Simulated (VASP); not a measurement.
# GaP (P1) in VASP: single point with PBE

Aim: the single point of GaP with PBE.

All numbers are computed with VASP 6.6.1; they aren't measurements. Logs are shortened: lines on timing, memory, paths and dates and some standing lists are left out, and cuts for length are marked.

**1. The cell of the first run**

The typed cell holds 16 atoms: a = 7.193 Å, b = 7.193 Å, c = 6.031 Å, α = 90.00°, β = 90.00°, γ = 120.00°.

**2. Single point, PBE**

INCAR

```
ALGO = Normal
EDIFF = 1E-7
ENCUT = 520
GGA = PE
ISIF = 2
ISMEAR = -1
LASPH = T
LCHARG = F
LREAL = Auto
LWAVE = F
NBANDS = 86
NELM = 100
PREC = Accurate
SIGMA = 0.19
```

KPOINTS

```
k-points
0
Gamma
  3 3 3
```

POSCAR

```
GaP
1.0
    7.1930009165      0.0000000001      0.0000000000
   -3.5965004583      6.2293215231      0.0000000000
    0.0000000000      0.0000000000      6.0305309376
Ga P
8 8
Direct
    0.0117970258      0.0087218166      0.0294279230
    0.0072946865      0.0033220311      0.4980617845
    0.0135024231      0.5084542495     -0.0082246490
   -0.0067489137      0.5034538655      0.5143737810
    0.4953621067      0.0033716352      0.0131699847
    0.4932403593     -0.0032046829      0.4936077819
    0.5007858002      0.5015780592     -0.0120525043
    0.4932201185      0.4981983974      0.4922009406
    0.1613161593      0.3299121730      0.2330569256
    0.3455230371      0.1608865422      0.7247305495
    0.1511402383      0.8231023204      0.2309688839
    0.3354880663      0.6873509393      0.7770065436
    0.6646038601      0.3255795984      0.2248327741
    0.8315143915      0.1613156419      0.7525698893
    0.6705509486      0.8289501482      0.2218801319
    0.8208337391      0.6291134573      0.7886617363
```

Potentials or basis: VASP PAW PBE potentials, release 64 (Ga_d, P).

Started as:

```
$ cat potpaw_PBE.64/Ga_d/POTCAR potpaw_PBE.64/P/POTCAR > POTCAR
$ mpirun -np 1 vasp_std > vasp.out
```

OUTCAR:

```text
EDIFF = 1E-7
   ENCUT = 520
   GGA = PE
   ISIF = 2
   ISMEAR = -1
   LASPH = T
   LREAL = Auto
   NELM = 100
   PREC = Accurate

 ion  position               nearest neighbor table
   1  0.012  0.009  0.029-   9 2.35  11 2.37  15 2.42  14 2.66  16 2.77  10 2.78   2 2.83
   2  0.007  0.003  0.498-  10 2.51  14 2.59  11 2.59   9 2.59  15 2.68   1 2.83  16 2.92
   3  0.014  0.508  0.992-  16 2.32  12 2.39  11 2.44   9 2.50  13 2.59  14 2.60   4 2.88
   4  0.993  0.503  0.514-  16 2.49  14 2.57  11 2.62  12 2.66  13 2.69   9 2.72   3 2.88
   5  0.495  0.003  0.013-  13 2.38  12 2.43  11 2.52  15 2.52  10 2.59  14 2.62   6 2.90
   6  0.493  0.997  0.494-  10 2.39  12 2.58  13 2.61  14 2.62  11 2.66  15 2.70   5 2.90
   7  0.501  0.502  0.988-  16 2.34  15 2.48  12 2.53  13 2.55   9 2.58  10 2.65
   8  0.493  0.498  0.492-  10 2.53   9 2.59  15 2.63  13 2.68  16 2.72  12 2.76
   9  0.161  0.330  0.233-   1 2.35   3 2.50   7 2.58   2 2.59   8 2.59   4 2.72
  10  0.346  0.161  0.725-   6 2.39   2 2.51   8 2.53   5 2.59   7 2.65   1 2.78
  11  0.151  0.823  0.231-   1 2.37   3 2.44   5 2.52   2 2.59   4 2.62   6 2.66
  12  0.335  0.687  0.777-   3 2.39   5 2.43   7 2.53   6 2.58   4 2.66   8 2.76
  13  0.665  0.326  0.225-   5 2.38   7 2.55   3 2.59   6 2.61   8 2.68   4 2.69
  14  0.832  0.161  0.753-   4 2.57   2 2.59   3 2.60   5 2.62   6 2.62   1 2.66
  15  0.671  0.829  0.222-   1 2.42   7 2.48   5 2.52   8 2.63   2 2.68   6 2.70
  16  0.821  0.629  0.789-   3 2.32   7 2.34   4 2.49   8 2.72   1 2.77   2 2.92

  LATTYP: Found a hexagonal cell.
 ALAT       =     7.1930009165
 C/A-ratio  =     0.8383887348

  Lattice vectors:

 A1 = (   7.1930009165,   0.0000000001,   0.0000000000)
 A2 = (  -3.5965004583,   6.2293215231,   0.0000000000)
 A3 = (   0.0000000000,   0.0000000000,   6.0305309376)

Analysis of symmetry for initial positions (statically):
=====================================================================
 Subroutine PRICEL returns:
 Original cell was already a primitive cell.

 Routine SETGRP: Setting up the symmetry group for a
 hexagonal supercell.

 Subroutine GETGRP returns: Found  1 space group operations
 (whereof  1 operations were pure point group operations)
 out of a pool of 24 trial point group operations.

The static configuration has the point symmetry C_1 .

Analysis of symmetry for dynamics (positions and initial velocities):
=====================================================================
 Subroutine PRICEL returns:
 Original cell was already a primitive cell.

 Routine SETGRP: Setting up the symmetry group for a
 hexagonal supercell.

 Subroutine GETGRP returns: Found  1 space group operations
 (whereof  1 operations were pure point group operations)
 out of a pool of 24 trial point group operations.

The dynamic configuration has the point symmetry C_1 .

 Subroutine INISYM returns: Found  1 space group operations
 (whereof  1 operations are pure point group operations),
 and found     1 'primitive' translations

----------------------------------------------------------------------------------------

                                     Primitive cell

  volume of cell :     270.2131

  direct lattice vectors                    reciprocal lattice vectors
     7.193000916  0.000000000  0.000000000     0.139024033  0.080265563  0.000000000
    -3.596500458  6.229321523  0.000000000    -0.000000000  0.160531126  0.000000000
     0.000000000  0.000000000  6.030530938     0.000000000  0.000000000  0.165822879

  length of vectors
     7.193000916  7.193000916  6.030530938     0.160531126  0.160531126  0.165822879

  position of ions in fractional coordinates (direct lattice)
     0.011797026  0.008721817  0.029427923
     0.007294687  0.003322031  0.498061785
     0.013502423  0.508454249  0.991775351
     0.993251086  0.503453865  0.514373781
     0.495362107  0.003371635  0.013169985
     0.493240359  0.996795317  0.493607782
[... 8 lines left out ...]
     0.670550949  0.828950148  0.221880132
     0.820833739  0.629113457  0.788661736

  ion indices of the primitive-cell ions
   primitive index   ion index
                 1           1
                 2           2
                 3           3
                 4           4
                 5           5
                 6           6
[... 8 lines left out ...]
                15          15
                16          16

----------------------------------------------------------------------------------------

 KPOINTS: k-points

Automatic generation of k-mesh.
 Grid dimensions read from file:
 generate k-points for:    3    3    3

 Generating k-lattice:

  Cartesian coordinates                     Fractional coordinates (reciprocal lattice)
     0.046341344  0.026755188  0.000000000     0.333333333  0.000000000  0.000000000
    -0.000000000  0.053510375  0.000000000     0.000000000  0.333333333  0.000000000
     0.000000000  0.000000000  0.055274293     0.000000000  0.000000000  0.333333333

  Length of vectors
     0.053510375  0.053510375  0.055274293

  Shift w.r.t. Gamma in fractional coordinates (k-lattice)
     0.000000000  0.000000000  0.000000000

 Subroutine IBZKPT returns following result:
 ===========================================

 Found     14 irreducible k-points:

 Following reciprocal coordinates:
            Coordinates               Weight
  0.000000  0.000000  0.000000      1.000000
  0.333333 -0.000000  0.000000      2.000000
  0.000000  0.333333  0.000000      2.000000
 -0.333333  0.333333  0.000000      2.000000
  0.333333  0.333333  0.000000      2.000000
  0.000000  0.000000  0.333333      2.000000
  0.333333 -0.000000  0.333333      2.000000
  0.000000  0.333333  0.333333      2.000000
 -0.333333  0.333333  0.333333      2.000000
 -0.333333  0.000000  0.333333      2.000000
  0.000000 -0.333333  0.333333      2.000000
  0.333333 -0.333333  0.333333      2.000000
  0.333333  0.333333  0.333333      2.000000
 -0.333333 -0.333333  0.333333      2.000000
   k-points           NKPTS =     14   k-points in BZ     NKDIM =     14   number of bands    NBANDS=     86
   number of dos      NEDOS =    301   number of ions     NIONS =     16
   total plane-waves  NPLWV = 139968
   dimension x,y,z NGX =    54 NGY =   54 NGZ =   48
   dimension x,y,z NGXF=   108 NGYF=  108 NGZF=   96
   ions per type =               8   8
   NGX,Y,Z   is equivalent  to a cutoff of  12.48, 12.48, 13.23 a.u.
   NGXF,Y,Z  is equivalent  to a cutoff of  24.96, 24.96, 26.46 a.u.
 SYSTEM =  unknown system
   PREC   = accura    normal or accurate (medium, high low for compatibility)
   ISTART =      0    job   : 0-new  1-cont  2-samecut
   ICHARG =      2    charge: 1-file 2-atom 10-const
   ISPIN  =      1    spin polarized calculation?
   LNONCOLLINEAR =      F non collinear calculations
   LSORBIT =      F    spin-orbit coupling
   LASPH  =      T    aspherical Exc in radial PAW
   ENCUT  =  520.0 eV  38.22 Ry    6.18 a.u.  13.37 13.37 11.21*2*pi/ulx,y,z
   NELM   =    100;   NELMIN=  2; NELMDL= -5     # of ELM steps
   EDIFF  = 0.1E-06   stopping-criterion for ELM
   LREAL  =      T    real-space projection
   EDIFFG = 0.1E-05   stopping-criterion for IOM
   NSW    =      0    number of steps for IOM
   IBRION =     -1    ionic relax: 0-MD 1-quasi-New 2-CG
   NFREE  =      0    steps in history (QN), initial steepest desc. (CG)
   ISIF   =      2    stress and relaxation
   ISYM   =      2    0-nonsym 1-usesym 2-fastsym
   POTIM  = 0.5000    time-step for ionic-motion
   TEBEG  =    0.0;   TEEND  =   0.0 temperature during run
   PSTRESS=    0.0 pullay stress
   NELECT =     144.0000    total number of electrons
   NUPDOWN=      -1.0000    fix difference up-down
   EMIN   =  10.00;   EMAX   =-10.00  energy-range for DOS
   EFERMI =   0.00;   METHOD = LEGACY
   ISMEAR =    -1;   SIGMA  =   0.19  broadening in eV -4-tet -1-fermi 0-gaus
   EFERMI_NEDOS =   21; number of points for ismear=-14 and -15
   IALGO  =     38    algorithm
   IMIX   =      4    mixing-type and parameters
     AMIX     =   0.40;   BMIX     =  1.00
     AMIX_MAG =   1.60;   BMIX_MAG =  1.00
  volume/ion in A,a.u.               =      16.89       113.97
  Fermi-wavevector in a.u.,A,eV,Ry     =   1.327273  2.508182 23.968745  1.761653
  Thomas-Fermi vector in A             =   2.456597
   LORBIT       =      0    0 simple, 1 ext, 2 COOP (PROOUT), +10 PAW based schemes
   GGA     = PE    functional components
   LHFCALC =     F    Hartree Fock is set to
   AEXX    =    0.0000 exact exchange contribution
   IVDW    =     0    specifies the selected vdW correction
   LEPSILON=     F    determine dielectric tensor
   LRPA    =     F    only Hartree local field effects (RPA)
 non-spin polarized calculation
  energy-cutoff  :      520.00
  volume of cell :      270.21
 maximum number of plane-waves:      7313
 NGX is ok and might be reduce to    54
   NGX = 27   NGY = 27   NGZ = 23

 number of electron     144.0000016 magnetization

 Free energy of the ion-electron system (eV)
  ---------------------------------------------------
  ext. energy  EPLUGINS =         0.00000000
  ---------------------------------------------------
  free energy    TOTEN  =       -65.08865318 eV

  energy without entropy =      -64.36181647  energy(sigma->0) =      -64.72523483

 E-fermi :   6.6768     XC(G=0): -11.0050

 val. band max:        6.6748873931   @ k =   0.0000   0.3333   0.0000
 cond. band min:       6.6772827547   @ k =   0.0000   0.0000   0.3333
 fundamental gap:      0.0023953617
 Fermi energy:         6.6768076327

 k-point     1 :       0.0000    0.0000    0.0000
  band No.  band energies     occupation
      1      -8.3824      2.00000
      2      -8.3620      2.00000
      3      -8.3399      2.00000
      4      -8.2120      2.00000
      5      -8.2017      2.00000
      6      -8.1927      2.00000
[... 1207 lines left out ...]
     83      10.8058      0.00000
     84      11.0714      0.00000
 [bands above 84 left out]

------------------------ aborting loop because EDIFF is reached ----------------------------------------

  FORCE on cell =-STRESS in cart. coord.  units (eV):
  Direction    XX          YY          ZZ          XY          YZ          ZX
  --------------------------------------------------------------------------------------
  -------------------------------------------------------------------------------------
  Total        7.8284381      7.1878660     12.0586819     -0.2243371      0.6375061     -0.3820710
  in kB       46.4172375     42.6190868     71.4996655     -1.3301641      3.7799712     -2.2654173
  external PRESSURE =      53.5119966 kB  Pullay stress =       0.0000000 kB

 VOLUME and BASIS-vectors are now :
 -----------------------------------------------------------------------------
  energy-cutoff  :      520.00
  volume of cell :      270.21
      direct lattice vectors                 reciprocal lattice vectors
     7.193000916  0.000000000  0.000000000     0.139024033  0.080265563  0.000000000
    -3.596500458  6.229321523  0.000000000    -0.000000000  0.160531126  0.000000000
     0.000000000  0.000000000  6.030530938     0.000000000  0.000000000  0.165822879

 POSITION                                       TOTAL-FORCE (eV/Angst)
 -----------------------------------------------------------------------------------
      0.05349      0.05433      0.17747        -0.232553     -0.222985     -1.454532
      0.04052      0.02069      3.00358        -0.287331     -0.129014      0.665056
     -1.73153      3.16732      5.98093         0.215866     -0.891512      0.896564
      5.33378      3.13618      3.10195         0.035116     -0.257367     -0.405357
      3.55101      0.02100      0.07942         0.158173      0.128118     -0.285240
     -0.03710      6.20936      2.97672         0.534105     -0.062643     -0.227645
[... 8 lines left out ...]
      1.84195      5.16380      1.33805        -0.336971     -0.160508      1.128310
      3.64165      3.91895      4.75605        -0.447767      1.313992     -1.621278
 -----------------------------------------------------------------------------------
    total drift:                                0.006043     -0.004365      0.003277

  FREE ENERGIE OF THE ION-ELECTRON SYSTEM (eV)
  ---------------------------------------------------
  free  energy   TOTEN  =       -65.0886531817 eV

  energy  without entropy=      -64.3618164747  energy(sigma->0) =      -64.72523483
```

Wall time 7.1 min (1 thread of Intel Xeon 6975P-C (Granite Rapids), shared host); peak memory 0.45 GiB.

What came out:

```yaml
Free_energy: -65.0887 eV
Pressure: 5.4 GPa
Largest_force: 2.134 eV/Å
Band_gap_on_the_k_mesh: zero (bands 72 and 73 overlap by 0.69 eV)
```

Forces on the atoms (eV/Å):
```
Ga  -0.233 -0.223 -1.455
Ga  -0.287 -0.129  0.665
Ga   0.216 -0.892  0.897
Ga   0.035 -0.257 -0.405
Ga   0.158  0.128 -0.285
Ga   0.534 -0.063 -0.228
Ga  -0.560 -0.462  0.422
Ga   0.135  0.101 -0.158
P    0.179  0.806  0.480
P   -0.867  0.196  0.384
P    0.509  0.033  1.097
P    0.595 -0.395 -1.275
P   -0.026  0.272  0.762
P    0.396 -0.268 -0.409
P   -0.337 -0.161  1.128
P   -0.448  1.314 -1.621
```

Caveat: the cell stands under pressure; the atoms stand as in a frame of molecular dynamics; semilocal functionals underestimate gaps, so a narrow gap can read as zero; forces of over 1 eV/Å act on the atoms, so gaps and moduli don't describe the material at rest.
